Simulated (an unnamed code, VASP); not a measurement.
# Ta2N in VASP and in the unnamed code

The input INCAR:

```
SYSTEM = Ta2N
  ALGO = Normal
  EDIFF = 1E-6
  ENCUT = 700
  GGA = PS
  GGA_COMPAT = .FALSE.
  ISIF = 2
  ISMEAR = 0
  LASPH = .TRUE.
  LCHARG = .TRUE.
  LELF = .TRUE.
  LREAL = .FALSE.
  LVHAR = .TRUE.
  LWAVE = .FALSE.
  NBANDS = 22
  NELM = 120
  PREC = Accurate
  SIGMA = 0.15
```

Contents of KPOINTS:

```
k-points
0
G
  18 18 10
  0 0 0
```

Contents of POSCAR:

```
Ta2N
1.0
    3.0673351436      0.0000000000      0.0000000000
   -1.5336675718      2.6563901563      0.0000000000
    0.0000000000      0.0000000000      4.6641898194
Ta N
2 1
Direct
    0.6666666667      0.3333333333      0.7463700642
    0.3333333333      0.6666666667      0.2536299358
    0.0000000000      0.0000000000      0.0000000000
```

Input for the unnamed code:

```yaml
crystal:
  lattice:
    - [3.0673351436, 0.0, 0.0]
    - [-1.5336675718, 2.6563901563, 0.0]
    - [0.0, 0.0, 4.6641898194]
  atoms:
    - { symbol: Ta, position: [0.6666666667, 0.3333333333, 0.7463700642] }
    - { symbol: Ta, position: [0.3333333333, 0.6666666667, 0.2536299358] }
    - { symbol: "N", position: [0.0, 0.0, 0.0] }
basis:
  ecutwfc: 520.0
kpoints:
  mp_grid: { grid: [18, 18, 10] }
hamiltonian:
  xc: pbesol
  pseudopotentials: { kind: paw, paw: { folder: soft_1 } }
scf:
  occupations: { method: gaussian, width: 0.15 }
output:
  forces: true
  stress: true
  eigenvalues: true
```

Alike in both runs: task single point; functional PBEsol; k mesh 18 × 18 × 10; occupations gaussian, width 0.15 eV; no spin polarisation.

|  | VASP | unnamed code |
| --- | --- | --- |
| version | VASP 6.6.1 | unnamed code |
| potentials or method | VASP PAW PBE potentials, release 64 (Ta_sv_GW, N) | scalar-relativistic, plane waves, PAW |
| plane-wave cutoff (eV) | 700 | 520 |
| valence electrons in the cell | 31 | 31 |

VASP gave:

```
gap on the k mesh at the Fermi level (eV)                     : none
pressure (GPa)                                                : 13.7
traceless stress, the component that is largest in VASP (GPa) : 5.05
rms of the force components (eV/Å)                            : 0.045
```

**Question.** Estimate the unnamed code's values.

**Answer.** gap on the k mesh at the Fermi level (eV): none; pressure (GPa): 13.7; traceless stress, the component that is largest in VASP (GPa): 5.20; rms of the force components (eV/Å): 0.024.

VASP's potentials were made for PBE, not for PBEsol, and the unnamed code warns of the same on its side. Atom by atom the forces differ by 0.021 eV/Å (rms over components). A gap of «none» marks a metal or a gap that the smearing closes.

Neither program's run includes spin-orbit coupling.

Cost of the runs:

|  | VASP | unnamed code |
| --- | --- | --- |
| wall time | not given | 5 s |
| run on | 1 core | 2 threads |
| processor | Intel Xeon Platinum 8259CL (Skylake/Cascade Lake) | Intel Xeon 6975P-C (Granite Rapids) |
| launch command | `mpirun -np 1 vasp_std > vasp.out` | `dft run input.yaml --threads 2 --pin off --max-ram 4096MiB --backend cpu --events-out ev --progress --plain --runs-dir out` |

Each time is that of a single run on a host shared with other jobs, which can slow it. A run may also have computed things that aren't shown. The unnamed code was a development build.
